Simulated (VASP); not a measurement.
WS2: single point with r2SCAN

System: WS2, a slab with vacuum.

```xyz
3
Lattice="3.1803 0.0000 0.0000 -1.5902 2.7542 0.0000 0.0000 0.0000 30.8326" Properties=species:S:1:pos:R:3 pbc="T T T"
W     0.0000    1.8362    9.0000
S     1.5902    0.9181   10.5596
S     1.5902    0.9181    7.4404
```

```
Program             : VASP 6.6.1
Task                : single point
Functional          : r2SCAN
Potentials or basis : VASP PAW PBE potentials, release 64 (W_sv, S)
Cutoff              : 440 eV
k mesh              : 12 × 12 × 1
Occupations         : gaussian, width 0.01 eV
Spin                : no spin polarisation
```

```
Largest force                          : 0.018 eV/Å
Band gap on the k mesh                 : 1.92 eV (least direct gap 1.93 eV)
Ionisation potential of the upper face : 5.89 eV
```

Forces in eV/Å, atoms in the order of the input:
```
W    0.000  0.000  0.000
S    0.000  0.000  0.018
S    0.000  0.000 -0.018
```

Levels at points of the mesh, in eV from the valence-band top:
| k point | band 9 | band 10 | band 11 | band 12 | band 13 | band 14 | band 15 | band 16 | band 17 | band 18 |
| --- | --- | --- | --- | --- | --- | --- | --- | --- | --- | --- |
| (0.00, 0.00, 0.00) | -3.06 | -2.23 | -1.77 | -1.77 | 0.00 | 3.08 | 3.08 | 3.24 | 3.24 | 5.62 |
| (0.50, 0.00, 0.00) | -4.65 | -3.63 | -2.27 | -1.43 | -0.98 | 3.01 | 3.48 | 4.42 | 5.01 | 5.55 |

It took 19 min on 1 thread of Intel Xeon 8259CL (shared host), peak memory 0.42 GiB.

Caveat: the PAW data sets were made with another functional, which shifts forces and pressure a little; spin-orbit coupling is left out, which moves the levels of the heavy elements.
